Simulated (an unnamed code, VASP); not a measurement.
# One calculation of Co, two programs

```
CELL_PARAMETERS angstrom
-2.16874 2.16874 1.18309
2.16874 -2.16874 1.18309
2.16874 2.16874 -1.18309
ATOMIC_POSITIONS crystal
Co 0.00000 0.00000 0.00000
Co 0.75000 0.25000 0.50000
```

Alike in both runs: task relaxation of cell and atoms; functional PBEsol; k mesh 8 × 8 × 8; occupations gaussian, width 0.1 eV; collinear spin.

```csv
,VASP,unnamed code
version,VASP 6.6.1,unnamed code
potentials or method,"VASP PAW PBE potentials, release 64 (Co_sv)","scalar-relativistic, plane waves, PAW"
plane-wave cutoff (eV),690,420
valence electrons in the cell,34,34
```

The unnamed code gave:

```
gap on the k mesh at the Fermi level, each at its own relaxed structure (eV)  : none
net moment per atom (μB)                                                      : 1.77
size of the moment on the site where the two differ most (μB)                 : 1.79
relaxed volume (Å³/atom)                                                      : 11.53
relaxed length of the cell vector where the two differ most in proportion (Å) : 3.343
```

Task: What did VASP give for the same quantities?

Result: gap on the k mesh at the Fermi level, each at its own relaxed structure (eV): none; net moment per atom (μB): 1.77; size of the moment on the site where the two differ most (μB): 1.78; relaxed volume (Å³/atom): 11.45; relaxed length of the cell vector where the two differ most in proportion (Å): 3.335.

VASP's potentials were made for PBE, not for PBEsol. Site moments also hang on the region over which each program counts them. A gap of «none» marks a metal or a gap that the smearing closes.

The k mesh is coarse, so the values compare programs but aren't converged.
